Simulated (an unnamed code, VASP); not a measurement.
**Two plane-wave programs on MnS**

File INCAR:

```
SYSTEM = MnS
ALGO     = Normal         ! electronic algorithm
EDIFF    = 1E-6           ! SCF threshold, eV
ENCUT    = 520            ! plane-wave cutoff, eV
GGA      = PE             ! functional
ISIF     = 2              ! what is computed and relaxed
ISMEAR   = -1             ! smearing method
ISPIN    = 2              ! spin polarisation
LASPH    = .True.         ! aspherical terms in the spheres
LCHARG   = .False.        ! write CHGCAR
LDAU     = .True.         ! DFT+U
LDAUJ    = 0 0          
LDAUL    = 2 -1           ! shell
LDAUPRINT= 1            
LDAUTYPE = 2            
LDAUU    = 3.9 0          ! U, eV
LMAXMIX  = 4              ! l up to which the mixer works
LORBIT   = 11             ! projections on sites
LREAL    = .False.        ! projectors in reciprocal space
LWAVE    = .False.        ! write WAVECAR
MAGMOM   = 4.9 -4.9 0 0   ! initial moments
NBANDS   = 31             ! bands
NELM     = 150            ! most SCF steps
PREC     = Accurate       ! precision mode
SIGMA    = 0.05           ! smearing width, eV
```

The input KPOINTS:

```
k-points
0
Gamma
  8 8 8
  0 0 0
```

File POSCAR:

```
MnS
1.0
   -2.6218391876     -2.6218391876      5.2656070046
   -5.2656070046     -2.6218391876      2.6218391876
   -2.6218391876     -5.2656070046      2.6218391876
Mn S
2 2
Direct
    0.0000000000      0.0000000000      0.0000000000
    0.5000000000      0.5000000000      0.5000000000
    1.2499999972     -0.7500000028     -0.7500000028
    1.7500000028     -0.2499999972     -0.2499999972
```

Input for the unnamed code:

```yaml
crystal:
  lattice:
    - [-2.6218391876, -2.6218391876, 5.2656070046]
    - [-5.2656070046, -2.6218391876, 2.6218391876]
    - [-2.6218391876, -5.2656070046, 2.6218391876]
  atoms:
    - { symbol: Mn, position: [0.0, 0.0, 0.0], spin: 4.9 }
    - { symbol: S, position: [1.2499999972, -0.7500000028, -0.7500000028] }
    - { symbol: Mn, position: [0.5, 0.5, 0.5], spin: -4.9 }
    - { symbol: S, position: [1.7500000028, -0.2499999972, -0.2499999972] }
basis:
  ecutwfc: 420
  ecutrho_ratio: 4
kpoints:
  mp_grid: { grid: [8, 8, 8] }
hamiltonian:
  xc: pbe
  hubbard: { sites: [{ species: Mn, l: d, u_eff: 3.9 }] }
scf:
  occupations: { method: fermi_dirac, width: 0.05 }
  lower_state_search: "off"
output:
  forces: true
  stress: true
  eigenvalues: true
  populations: true
  hubbard: { sites: [{ species: Mn, l: d }] }
  eigenstates:
    nscf_kmesh: { grid: [8, 8, 8] }
    top_band: c42
    exchange_couplings: { magnetic: [{ species: Mn }] }
magnetization:
  spin_polarized: true
checkpoint:
  read: start.run
  write: ck
  compress: false
  write_wavefunctions: false
  write_every: 100000
```

Alike in both runs: task single point; functional PBE; k mesh 8 × 8 × 8; occupations fermi-dirac, width 0.05 eV; collinear spin; Hubbard terms Mn d U = 3.9 eV.

|  | VASP | unnamed code |
| --- | --- | --- |
| version | VASP 6.6.1 | unnamed code |
| potentials or method | VASP PAW PBE potentials, release 64 (Mn_pv, S) | scalar-relativistic, plane waves, PAW |
| plane-wave cutoff (eV) | 520 | 420 |
| valence electrons in the cell | 38 | 42 |

|  | VASP | unnamed code | unnamed code less VASP |
| --- | --- | --- | --- |
| gap on the k mesh at the Fermi level (eV) | 2.30 | 2.23 | -0.073 |
| least direct gap on the mesh (eV) | 2.80 | 2.72 | -0.075 |
| pressure (GPa) | -0.5 | 0.0 | +0.51 |
| net moment per atom (μB) | 0.00 | 0.00 | 0.000 |
| size of the moment on the site where the two differ most (μB) | 4.53 | 4.45 | -0.073 |

Site moments also hang on the region over which each program counts them. The programs project onto different local orbitals, so the same U acts differently, and such runs can settle in different states. VASP's potentials hold 38 valence electrons a cell and the unnamed code's 42, so a difference there can come from the potentials and not from the codes. The unnamed code's warnings: stability check not made.

Run times:

|  | unnamed code | VASP |
| --- | --- | --- |
| wall time | 218 s | not given |
| run on | 4 threads | 1 core |
| processor | Arm Neoverse V2 | Intel Xeon 6975P-C (Granite Rapids) |
| launch command | `dft run input.yaml --threads 4 --pin off --max-ram 10240MiB --backend cpu --events-out ev --progress --plain --runs-dir out` | `mpirun -np 1 vasp_std > vasp.out` |

Each run was timed once on a host shared with other jobs, which can slow it. A time includes anything else that the run computed. The unnamed code was a development build.
